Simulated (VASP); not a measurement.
# Gd (Im-3m) in VASP: a series of runs

Gd is run at these levels: PBE; tasks: single point.

All numbers are computed with VASP 6.6.1; they aren't measurements. Logs are shortened: lines on timing, memory, paths and dates and some standing lists are left out, and cuts for length are marked.

## Step 1: The cell of the first run

Symmetry: Im-3m, No. 229, cubic system. The conventional cell has a = 4.050 Å, b = 4.050 Å, c = 4.050 Å, α = 90.00°, β = 90.00°, γ = 90.00°. Within 4.6 Å of Gd (site symmetry m-3m) lie 14 Gd at 3.51 to 4.05 Å.

This isn't the form of Gd at room conditions, which is hcp.

## Step 2: Single point, PBE, collinear spin, ferromagnetic start

INCAR reads:

```
SYSTEM = Gd
PREC = Accurate ; ENCUT = 520
EDIFF = 1E-7 ; ISMEAR = -1
SIGMA = 0.05 ; LREAL = .False.
LASPH = .True. ; NELM = 150
ALGO = Normal ; ISIF = 2
LWAVE = .False. ; LCHARG = .False.
ISPIN = 2 ; MAGMOM = 1.8
LORBIT = 11 ; NUPDOWN = 1.8
LMAXMIX = 6 ; GGA = PE
NBANDS = 19
```

KPOINTS reads:

```
regular mesh
0
Gamma
  8 8 8
  0 0 0
```

POSCAR reads:

```
Gd
1.0
   -2.0250000000      2.0250000000      2.0250000000
    2.0250000000     -2.0250000000      2.0250000000
    2.0250000000      2.0250000000     -2.0250000000
Gd
1
Direct
    0.0000000000      0.0000000000      0.0000000000
```

Potentials or basis: VASP PAW PBE potentials, release 64 (Gd).

Run with:

```sh
> cat potpaw_PBE.64/Gd/POTCAR > POTCAR
> mpirun -np 1 vasp_std > vasp.out
```

OUTCAR:

```text
SYSTEM = Gd
   PREC = Accurate
   ENCUT = 520
   EDIFF = 1E-7
   ISMEAR = -1
   LREAL = .False.
   LASPH = .True.
   NELM = 150
   ISIF = 2
   ISPIN = 2
   LORBIT = 11
   NUPDOWN = 1.8
   GGA = PE

 ion  position               nearest neighbor table
   1  0.000  0.000  0.000-

  LATTYP: Found a body centered cubic cell.
 ALAT       =     4.0500000000

  Lattice vectors:

 A1 = (  -2.0250000000,   2.0250000000,   2.0250000000)
 A2 = (   2.0250000000,  -2.0250000000,   2.0250000000)
 A3 = (   2.0250000000,   2.0250000000,  -2.0250000000)

Analysis of symmetry for initial positions (statically):
=====================================================================
 Subroutine PRICEL returns:
 Original cell was already a primitive cell.

 Routine SETGRP: Setting up the symmetry group for a
 body centered cubic supercell.

 Subroutine GETGRP returns: Found 48 space group operations
 (whereof 48 operations were pure point group operations)
 out of a pool of 48 trial point group operations.

The static configuration has the point symmetry O_h .

Analysis of symmetry for dynamics (positions and initial velocities):
=====================================================================
 Subroutine PRICEL returns:
 Original cell was already a primitive cell.

 Routine SETGRP: Setting up the symmetry group for a
 body centered cubic supercell.

 Subroutine GETGRP returns: Found 48 space group operations
 (whereof 48 operations were pure point group operations)
 out of a pool of 48 trial point group operations.

The dynamic configuration has the point symmetry O_h .

Analysis of structural, dynamic, and magnetic symmetry:
=====================================================================
 Subroutine PRICEL returns:
 Original cell was already a primitive cell.

 Routine SETGRP: Setting up the symmetry group for a
 body centered cubic supercell.

 Subroutine GETGRP returns: Found 48 space group operations
 (whereof 48 operations were pure point group operations)
 out of a pool of 48 trial point group operations.

The overall configuration has the point symmetry O_h .

 Subroutine INISYM returns: Found 48 space group operations
 (whereof 48 operations are pure point group operations),
 and found     1 'primitive' translations

----------------------------------------------------------------------------------------

                                     Primitive cell

  volume of cell :      33.2151

  direct lattice vectors                    reciprocal lattice vectors
    -2.025000000  2.025000000  2.025000000     0.000000000  0.246913580  0.246913580
     2.025000000 -2.025000000  2.025000000     0.246913580  0.000000000  0.246913580
     2.025000000  2.025000000 -2.025000000     0.246913580  0.246913580  0.000000000

  length of vectors
     3.507402885  3.507402885  3.507402885     0.349188534  0.349188534  0.349188534

  position of ions in fractional coordinates (direct lattice)
     0.000000000  0.000000000  0.000000000

  ion indices of the primitive-cell ions
   primitive index   ion index
                 1           1

----------------------------------------------------------------------------------------

 KPOINTS: regular mesh

Automatic generation of k-mesh.
 Grid dimensions read from file:
 generate k-points for:    8    8    8

 Generating k-lattice:

  Cartesian coordinates                     Fractional coordinates (reciprocal lattice)
     0.000000000  0.030864198  0.030864198     0.125000000  0.000000000  0.000000000
     0.030864198  0.000000000  0.030864198     0.000000000  0.125000000  0.000000000
     0.030864198  0.030864198  0.000000000     0.000000000  0.000000000  0.125000000

  Length of vectors
     0.043648567  0.043648567  0.043648567

  Shift w.r.t. Gamma in fractional coordinates (k-lattice)
     0.000000000  0.000000000  0.000000000

 Subroutine IBZKPT returns following result:
 ===========================================

 Found     29 irreducible k-points:

 Following reciprocal coordinates:
            Coordinates               Weight
  0.000000  0.000000  0.000000      1.000000
  0.125000  0.000000  0.000000     12.000000
  0.250000  0.000000  0.000000     12.000000
  0.375000  0.000000  0.000000     12.000000
  0.500000  0.000000  0.000000      6.000000
  0.125000  0.125000  0.000000     24.000000
[... 16 lines left out ...]
 -0.250000  0.250000  0.250000      6.000000
 -0.375000  0.375000  0.250000     24.000000
 [... further k-points ...]
   k-points           NKPTS =     29   k-points in BZ     NKDIM =     29   number of bands    NBANDS=     19
   number of dos      NEDOS =    301   number of ions     NIONS =      1
   total plane-waves  NPLWV =  21952
   dimension x,y,z NGX =    28 NGY =   28 NGZ =   28
   dimension x,y,z NGXF=    56 NGYF=   56 NGZF=   56
   ions per type =               1
   NGX,Y,Z   is equivalent  to a cutoff of  13.27, 13.27, 13.27 a.u.
   NGXF,Y,Z  is equivalent  to a cutoff of  26.54, 26.54, 26.54 a.u.
 SYSTEM =  Gd
   PREC   = accura    normal or accurate (medium, high low for compatibility)
   ISTART =      0    job   : 0-new  1-cont  2-samecut
   ICHARG =      2    charge: 1-file 2-atom 10-const
   ISPIN  =      2    spin polarized calculation?
   LNONCOLLINEAR =      F non collinear calculations
   LSORBIT =      F    spin-orbit coupling
   LASPH  =      T    aspherical Exc in radial PAW
   ENCUT  =  520.0 eV  38.22 Ry    6.18 a.u.   6.52  6.52  6.52*2*pi/ulx,y,z
   NELM   =    150;   NELMIN=  2; NELMDL= -5     # of ELM steps
   EDIFF  = 0.1E-06   stopping-criterion for ELM
   LREAL  =      F    real-space projection
   EDIFFG = 0.1E-05   stopping-criterion for IOM
   NSW    =      0    number of steps for IOM
   IBRION =     -1    ionic relax: 0-MD 1-quasi-New 2-CG
   NFREE  =      0    steps in history (QN), initial steepest desc. (CG)
   ISIF   =      2    stress and relaxation
   ISYM   =      2    0-nonsym 1-usesym 2-fastsym
   POTIM  = 0.5000    time-step for ionic-motion
   TEBEG  =    0.0;   TEEND  =   0.0 temperature during run
   PSTRESS=    0.0 pullay stress
   NELECT =      18.0000    total number of electrons
   NUPDOWN=       1.8000    fix difference up-down
   EMIN   =  10.00;   EMAX   =-10.00  energy-range for DOS
   EFERMI =   0.00;   METHOD = LEGACY
   ISMEAR =    -1;   SIGMA  =   0.05  broadening in eV -4-tet -1-fermi 0-gaus
   EFERMI_NEDOS =   21; number of points for ismear=-14 and -15
   IALGO  =     38    algorithm
   IMIX   =      4    mixing-type and parameters
     AMIX     =   0.40;   BMIX     =  1.00
     AMIX_MAG =   1.60;   BMIX_MAG =  1.00
  volume/ion in A,a.u.               =      33.22       224.15
  Fermi-wavevector in a.u.,A,eV,Ry     =   1.334711  2.522238 24.238153  1.781454
  Thomas-Fermi vector in A             =   2.463472
   LORBIT       =     11    0 simple, 1 ext, 2 COOP (PROOUT), +10 PAW based schemes
   GGA     = PE    functional components
   LHFCALC =     F    Hartree Fock is set to
   AEXX    =    0.0000 exact exchange contribution
   IVDW    =     0    specifies the selected vdW correction
   LEPSILON=     F    determine dielectric tensor
   LRPA    =     F    only Hartree local field effects (RPA)
 spin polarized calculation
  energy-cutoff  :      520.00
  volume of cell :       33.22
 maximum number of plane-waves:       935
 NGX is ok and might be reduce to    28

 number of electron      18.0000010 magnetization       1.7999988

 Free energy of the ion-electron system (eV)
  ---------------------------------------------------
  ext. energy  EPLUGINS =         0.00000000
  ---------------------------------------------------
  free energy    TOTEN  =        -6.79136288 eV

  energy without entropy =       -6.74544008  energy(sigma->0) =       -6.76840148

 E-fermi :   3.0334     XC(G=0):  -9.9144

 val. band max:        3.0236792001   @ k =  -0.3750  -0.3750   0.1250
 cond. band min:       2.8089695173   @ k =   0.1250   0.1250   0.0000
 fundamental gap:     -0.2147096828
 Fermi energy:         2.8053800688

 spin component 1

 k-point     1 :       0.0000    0.0000    0.0000
  band No.  band energies     occupation
      1     -40.0432      1.00000
      2     -17.5804      1.00000
      3     -17.5804      1.00000
      4     -17.5804      1.00000
      5      -1.7304      1.00000
      6       1.2513      1.00000
[... 11 lines left out ...]
     18      13.8555      0.00000
     19      13.8556      0.00000

 k-point     2 :       0.1250    0.0000    0.0000
  band No.  band energies     occupation
      1     -40.0317      1.00000
      2     -17.7085      1.00000
      3     -17.6191      1.00000
      4     -17.5814      1.00000
      5      -1.2796      1.00000
      6       1.2186      1.00000
[... 11 lines left out ...]
     18      14.2382      0.00000
     19      14.6391      0.00000

 k-point     3 :       0.2500    0.0000    0.0000
  band No.  band energies     occupation
      1     -40.0037      1.00000
      2     -18.0036      1.00000
      3     -17.7110      1.00000
      4     -17.5841      1.00000
      5      -0.1659      1.00000
      6       1.1542      1.00000
[... 11 lines left out ...]
     18      14.0187      0.00000
     19      15.2302      0.00000

 k-point     4 :       0.3750    0.0000    0.0000
  band No.  band energies     occupation
      1     -39.9755      1.00000
      2     -18.2810      1.00000
      3     -17.8009      1.00000
      4     -17.5869      1.00000
      5       0.7833      1.00000
      6       1.1064      1.00000
[... 407 lines left out ...]
     18      12.8390      0.00000
     19      12.8390      0.00000

 k-point    23 :      -0.2500    0.2500    0.2500
  band No.  band energies     occupation
      1     -39.9694      1.00000
      2     -18.0211      1.00000
      3     -17.8531      1.00000
      4     -17.8531      1.00000
      5       1.0831      1.00000
      6       1.0887      1.00000
[... 11 lines left out ...]
     18      13.3650      0.00000
     19      17.0846      0.00000

 k-point    24 :      -0.3750    0.3750    0.2500
  band No.  band energies     occupation
      1     -39.9450      1.00000
      2     -18.1837      1.00000
      3     -17.9506      1.00000
      4     -17.8791      1.00000
      5       1.0452      1.00000
      6       1.2744      1.00000
[... 11 lines left out ...]
     18      13.4284      0.00000
     19      14.9995      0.00000

 [... further k-points ...]

 spin component 2

 k-point     1 :       0.0000    0.0000    0.0000
  band No.  band energies     occupation
      1     -39.2606      1.00000
      2     -16.9869      1.00000
      3     -16.9869      1.00000
      4     -16.9868      1.00000
      5      -1.5256      1.00000
      6       2.0656      1.00000
[... 11 lines left out ...]
     18      13.8366      0.00000
     19      13.8367      0.00000

 k-point     2 :       0.1250    0.0000    0.0000
  band No.  band energies     occupation
      1     -39.2484      1.00000
      2     -17.1219      1.00000
      3     -17.0273      1.00000
      4     -16.9877      1.00000
      5      -1.0690      1.00000
      6       2.0655      1.00000
[... 11 lines left out ...]
     18      14.2575      0.00000
     19      14.6437      0.00000

 k-point     3 :       0.2500    0.0000    0.0000
  band No.  band energies     occupation
      1     -39.2188      1.00000
      2     -17.4320      1.00000
      3     -17.1234      1.00000
      4     -16.9900      1.00000
      5       0.0523      1.00000
      6       2.0837      1.00000
[... 11 lines left out ...]
     18      14.1923      0.00000
     19      15.5243      0.00000

 k-point     4 :       0.3750    0.0000    0.0000
  band No.  band energies     occupation
      1     -39.1889      1.00000
      2     -17.7227      1.00000
      3     -17.2172      1.00000
      4     -16.9925      1.00000
      5       0.9919      1.00000
      6       2.1283      1.00000
[... 407 lines left out ...]
     18      13.1736      0.00000
     19      13.1736      0.00000

 k-point    23 :      -0.2500    0.2500    0.2500
  band No.  band energies     occupation
      1     -39.1826      1.00000
      2     -17.4502      1.00000
      3     -17.2724      1.00000
      4     -17.2724      1.00000
      5       1.3555      1.00000
      6       1.9861      1.00000
[... 11 lines left out ...]
     18      13.7629      0.00000
     19      17.3145      0.00000

 k-point    24 :      -0.3750    0.3750    0.2500
  band No.  band energies     occupation
      1     -39.1567      1.00000
      2     -17.6200      1.00000
      3     -17.3744      1.00000
      4     -17.2996      1.00000
      5       1.9367      1.00000
      6       2.1421      1.00000
[... 11 lines left out ...]
     18      13.7681      0.00000
     19      15.2592      0.00000

 [... further k-points ...]

------------------------ aborting loop because EDIFF is reached ----------------------------------------

  FORCE on cell =-STRESS in cart. coord.  units (eV):
  Direction    XX          YY          ZZ          XY          YZ          ZX
  --------------------------------------------------------------------------------------
  -------------------------------------------------------------------------------------
  Total        0.2684491      0.2684491      0.2684491      0.0000000     -0.0000000      0.0000000
  in kB       12.9490382     12.9490382     12.9490382      0.0000000     -0.0000000      0.0000000
  external PRESSURE =      12.9490382 kB  Pullay stress =       0.0000000 kB

 VOLUME and BASIS-vectors are now :
 -----------------------------------------------------------------------------
  energy-cutoff  :      520.00
  volume of cell :       33.22
      direct lattice vectors                 reciprocal lattice vectors
    -2.025000000  2.025000000  2.025000000     0.000000000  0.246913580  0.246913580
     2.025000000 -2.025000000  2.025000000     0.246913580  0.000000000  0.246913580
     2.025000000  2.025000000 -2.025000000     0.246913580  0.246913580  0.000000000

 POSITION                                       TOTAL-FORCE (eV/Angst)
 -----------------------------------------------------------------------------------
      0.00000      0.00000      0.00000        -0.000000      0.000000     -0.000000
 -----------------------------------------------------------------------------------
    total drift:                                0.000000      0.000000      0.000000

  FREE ENERGIE OF THE ION-ELECTRON SYSTEM (eV)
  ---------------------------------------------------
  free  energy   TOTEN  =        -6.7913628807 eV

  energy  without entropy=       -6.7454400789  energy(sigma->0) =       -6.76840148

 total charge

# of ion       s       p       d       f       tot
--------------------------------------------------
    1        2.065   5.527   0.392   7.350  15.334

 magnetization (x)

# of ion       s       p       d       f       tot
--------------------------------------------------
    1       -0.000  -0.007   0.036   1.639   1.667
```

It took 43 s on 1 thread of AMD EPYC 9R45 (Zen 5), shared host; peak memory 0.16 GiB.

Results:

```
Free energy                                           : -6.7914 eV
Pressure                                              : 1.3 GPa
Net moment                                            : 1.80 μB per cell
Site moments                                          : Gd +1.67 μB
Valence electrons inside the program's atomic spheres : Gd 15.33
```

Caveat: spin-orbit coupling is left out, which moves the levels of the heavy elements; the total moment is fixed, so each spin has its own Fermi level and the state may be an excited one; semilocal functionals describe open f shells poorly, which spoils levels, moments and volumes.

## Step 3: Single point, PBE, collinear spin, ferromagnetic start

INCAR reads:

```
SYSTEM = Gd
PREC = Accurate
ENCUT = 520
EDIFF = 1E-6
ISMEAR = -1
SIGMA = 0.05
LREAL = .False.
LASPH = .True.
NELM = 150
ALGO = Normal
ISIF = 2
LWAVE = .False.
LCHARG = .False.
ISPIN = 2
MAGMOM = 3.5
LORBIT = 11
NUPDOWN = 3.5
LMAXMIX = 6
GGA = PE
NBANDS = 19
```

KPOINTS is that of step 2.

POSCAR is that of step 2.

Potentials or basis: VASP PAW PBE potentials, release 64 (Gd).

Run with:

```sh
> cat potpaw_PBE.64/Gd/POTCAR > POTCAR
> mpirun -np 1 vasp_std > vasp.out
```

It took 41 s on 1 thread of AMD EPYC 9R45 (Zen 5), shared host; peak memory 0.16 GiB.

It converged, with:

```
Free energy                                           : -8.7277 eV
Pressure                                              : 3.1 GPa
Net moment                                            : 3.50 μB per cell
Site moments                                          : Gd +5.24 μB
Valence electrons inside the program's atomic spheres : Gd 15.33
```

Caveat: the cell stands under pressure; spin-orbit coupling is left out, which moves the levels of the heavy elements; the total moment is fixed, so each spin has its own Fermi level and the state may be an excited one; semilocal functionals describe open f shells poorly, which spoils levels, moments and volumes. The state reached can hang on the start; a lower one may exist.

## Step 4: Single point, PBE, collinear spin, ferromagnetic start

INCAR reads:

```
SYSTEM = Gd
  PREC = Accurate
  ENCUT = 520
  EDIFF = 1E-6
  ISMEAR = -1
  SIGMA = 0.05
  LREAL = .False.
  LASPH = .True.
  NELM = 150
  ALGO = Normal
  ISIF = 2
  LWAVE = .False.
  LCHARG = .False.
  ISPIN = 2
  MAGMOM = 5.2
  LORBIT = 11
  NUPDOWN = 5.2
  LMAXMIX = 6
  GGA = PE
  NBANDS = 19
```

KPOINTS is that of step 3.

POSCAR is that of step 3.

Run with:

```sh
> cat potpaw_PBE.64/Gd/POTCAR > POTCAR
> mpirun -np 1 vasp_std > vasp.out
```

Wall time 34 s (1 thread of AMD EPYC 9R45 (Zen 5), shared host); peak memory 0.16 GiB.

The run converged. Its results:

```
Free energy                                           : -10.9028 eV
Pressure                                              : 3.3 GPa
Net moment                                            : 5.20 μB per cell
Site moments                                          : Gd +6.16 μB
Valence electrons inside the program's atomic spheres : Gd 15.26
```

Caveat: the cell stands under pressure; spin-orbit coupling is left out, which moves the levels of the heavy elements; the total moment is fixed, so each spin has its own Fermi level and the state may be an excited one; semilocal functionals describe open f shells poorly, which spoils levels, moments and volumes. The state reached can hang on the start; a lower one may exist.

[end of part 1 of 2]
